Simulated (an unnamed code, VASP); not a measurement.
## Two plane-wave programs on Ca2MgN2

```
CELL_PARAMETERS angstrom
3.10553 -1.79874 0.00000
3.10553 1.79874 0.00000
-0.01191 0.00000 8.23097
ATOMIC_POSITIONS crystal
Ca 0.66628 0.66628 0.27556
Ca 0.33372 0.33372 0.72444
Mg 0.00000 0.00000 0.00000
N 0.66779 0.66779 0.84165
N 0.33221 0.33221 0.15835
```

Alike in both runs: task single point; functional PBE; k mesh 2 × 2 × 1; occupations gaussian, width 0.1 eV; no spin polarisation.

```csv
,VASP,unnamed code
version,VASP 6.6.1,unnamed code
potentials or method,"VASP PAW PBE potentials, release 64 (Ca_sv, Mg, N)","scalar-relativistic, plane waves, PAW"
plane-wave cutoff (eV),600,420
valence electrons in the cell,32,40
```

VASP gave:

```
gap on the k mesh at the Fermi level (eV)                     : none
pressure (GPa)                                                : -0.9
traceless stress, the component that is largest in VASP (GPa) : 1.50
rms of the force components (eV/Å)                            : 0.104
```

Problem. Estimate the unnamed code's values.

Solution. gap on the k mesh at the Fermi level (eV): none; pressure (GPa): -1.0; traceless stress, the component that is largest in VASP (GPa): 1.62; rms of the force components (eV/Å): 0.108.

Atom by atom the forces differ by 0.026 eV/Å (rms over components). A gap of «none» marks a metal or a gap that the smearing closes. VASP's potentials hold 32 valence electrons a cell and the unnamed code's 40, so a difference there can come from the potentials and not from the codes. The unnamed code's warnings: optics on partly filled bands.

The k mesh is coarse, so the values compare programs but aren't converged.

Cost of the runs:

|  | VASP | unnamed code |
| --- | --- | --- |
| wall time | not given | 19 s |
| run on | 1 core | 1 thread |
| processor | Intel Xeon Platinum 8259CL (Skylake/Cascade Lake) | not recorded |
| launch command | `mpirun -np 1 vasp_std > vasp.out` | `dft run input.yaml --threads 1 --pin off --max-ram 1331MiB --backend cpu --events-out ev --progress --plain --runs-dir out` |

Each time is that of a single run on a host shared with other jobs, which can slow it. A time includes anything else that the run computed. The unnamed code was a development build.
